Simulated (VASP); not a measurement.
Write the native input for VASP 6.6.1 that does the following.

```yaml
Task: single point
Functional: PBE
Potentials_or_basis: VASP PAW PBE potentials, release 64 (Ta_pv, N)
Cutoff: 600 eV
k_mesh: 13 × 13 × 13
Occupations: fermi-dirac, width 0.15 eV
Spin: no spin polarisation
Dipole_correction: no
Further_INCAR_settings: ALGO = Normal; EDIFF = 1e-06; NBANDS = 15
```

The structure of TaN lies in POSCAR:

```
TaN
1.0
    0.0000000000      2.1380214666      2.1380214666
    2.1380214666      0.0000000000      2.1380214666
    2.1380214666      2.1380214666      0.0000000000
Ta N
1 1
Direct
    0.5000000000      0.5000000000      0.5000000000
    0.0000000000      0.0000000000      0.0000000000
```

One way to write it, as run:

INCAR

```
  PREC = Accurate
  ENCUT = 600
  EDIFF = 1E-6
  ISMEAR = -1
  SIGMA = 0.15
  LREAL = False
  LASPH = True
  NELM = 120
  ALGO = Normal
  ISIF = 2
  LWAVE = False
  LCHARG = False
  GGA = PE
  NBANDS = 15
  GGA_COMPAT = False
```

KPOINTS

```
regular mesh
0
Gamma
  13 13 13
```

Potentials or basis: VASP PAW PBE potentials, release 64 (Ta_pv, N).

The run is started by

```console
$ cat potpaw_PBE.64/Ta_pv/POTCAR potpaw_PBE.64/N/POTCAR > POTCAR
$ mpirun -np 1 vasp_std > vasp.out
```

Results of the run:

```
Pressure               : 41.2 GPa
Band gap on the k mesh : zero (bands 8 and 9 overlap by 4.35 eV)
```

Caveat: the cell stands under pressure; spin-orbit coupling is left out, which moves the levels of the heavy elements.

Run time: 19 s on 1 thread of Intel Xeon 8481C, with other jobs on the host, peak memory 0.16 GiB.
